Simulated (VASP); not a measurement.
Here is a VASP 6.6.1 calculation.

POSCAR

```
BP
1.0
    3.2194158347      0.0000000000      0.0000000000
   -1.6097079173      2.7880958982      0.0000000000
    0.0000000000      0.0000000000     21.4000000000
B P
1 1
Direct
    0.0000000000      0.0000000000      0.6571783989
    0.3333333333      0.6666666667      0.6570467077
```

Contents of INCAR.step1:

```
  ALGO = Normal
  DIPOL = 0.5 0.5 0.657
  EDIFF = 1E-5
  ENCUT = 460
  GGA = PE
  GGA_COMPAT = False
  IDIPOL = 3
  ISMEAR = 0
  LASPH = True
  LCHARG = False
  LDIPOL = True
  LREAL = False
  LWAVE = True
  NBANDS = 11
  NELM = 120
  NELMDL = -8
  PREC = Accurate
  SIGMA = 0.04
```

The input INCAR.step2:

```
  ALGO = Normal
  BPARAM = 11.95
  CPARAM = 0.0093
  DIPOL = 0.5 0.5 0.657
  EDIFF = 1E-6
  ENCUT = 460
  GGA_COMPAT = False
  IDIPOL = 3
  ISIF = 2
  ISMEAR = 0
  ISTART = 1
  IVDW_NL = 2
  LASPH = True
  LCHARG = True
  LDIPOL = True
  LELF = True
  LMIXTAU = True
  LREAL = False
  LUSE_VDW = True
  LVACPOTAV = True
  LVHAR = True
  LWAVE = False
  METAGGA = R2SCAN
  NBANDS = 11
  NELM = 120
  PREC = Accurate
  SIGMA = 0.04
```

KPOINTS

```
k-points
0
Gamma
  12 12 1
```

Potentials or basis: VASP PAW PBE potentials, release 64 (B, P).

Run with:

```console
$ cat potpaw_PBE.64/B/POTCAR potpaw_PBE.64/P/POTCAR > POTCAR
$ cp INCAR.step1 INCAR
$ mpirun -np 1 vasp_std > vasp.out
$ cp INCAR.step2 INCAR
$ mpirun -np 1 vasp_std > vasp.out
```

Task: What does it give for the band gap on the k mesh?

Result: 1.12 eV.

Task: Predict the largest force.

Result: 0.008 eV/Å.

Forces in eV/Å, atoms in the order of the input:
```
B    0.000  0.000 -0.008
P    0.000  0.000  0.008
```

Caveat: the PAW data sets were made with another functional, which shifts forces and pressure a little.

Cost: the VASP run behind this (2 atoms in its input) needed 7.2 min of wall time on one MPI rank of Intel Xeon (Emerald Rapids). The host was shared with other jobs, which can slow a run.
